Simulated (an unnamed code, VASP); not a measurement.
# One calculation of Tc, two programs

```
Tc
1.0
     0.00000    1.95000    1.95000
     1.95000    0.00000    1.95000
     1.95000    1.95000    0.00000
Tc
1
Direct
  0.00000 0.00000 0.00000
```

Alike in both runs: functional PBE0; k mesh 7 × 7 × 7; occupations fermi-dirac, width 0.05 eV; no spin polarisation.

```csv
,VASP,unnamed code
version,VASP 6.6.1,unnamed code
potentials or method,"VASP PAW PBE potentials, release 64 (Tc_pv)",unnamed-code PAW earlier set
plane-wave cutoff (eV),520,500
valence electrons in the cell,13,15
task,single point,projected density of states
```

|  | VASP | unnamed code | unnamed code less VASP |
| --- | --- | --- | --- |
| gap on the k mesh at the Fermi level (eV) | none | none | - |
| pressure (GPa) | -18.2 | -17.6 | +0.68 |

A gap of «none» marks a metal or a gap that the smearing closes. With one functional, cell and mesh, what is left measures potentials, basis and numerics. VASP's potentials hold 13 valence electrons a cell and the unnamed code's 15, so a difference there can come from the potentials and not from the codes.

The k mesh is coarse, so the values compare programs but aren't converged.

Run times:

|  | VASP | unnamed code |
| --- | --- | --- |
| wall time | not given | 16 s |
| run on | 1 core | 2 threads |
| processor | Intel Xeon 6975P-C (Granite Rapids) | Arm Neoverse V1 |
| launch command | `mpirun -np 1 vasp_std > vasp.out` | `dft run input.yaml --threads 2 --pin off --max-ram 5632MiB --backend cpu --events-out ev --progress --plain --runs-dir out` |

Each time is that of a single run on a shared host, so it is rough. A time includes anything else that the run computed. The unnamed code was a development build. These times show the scale of the cost.
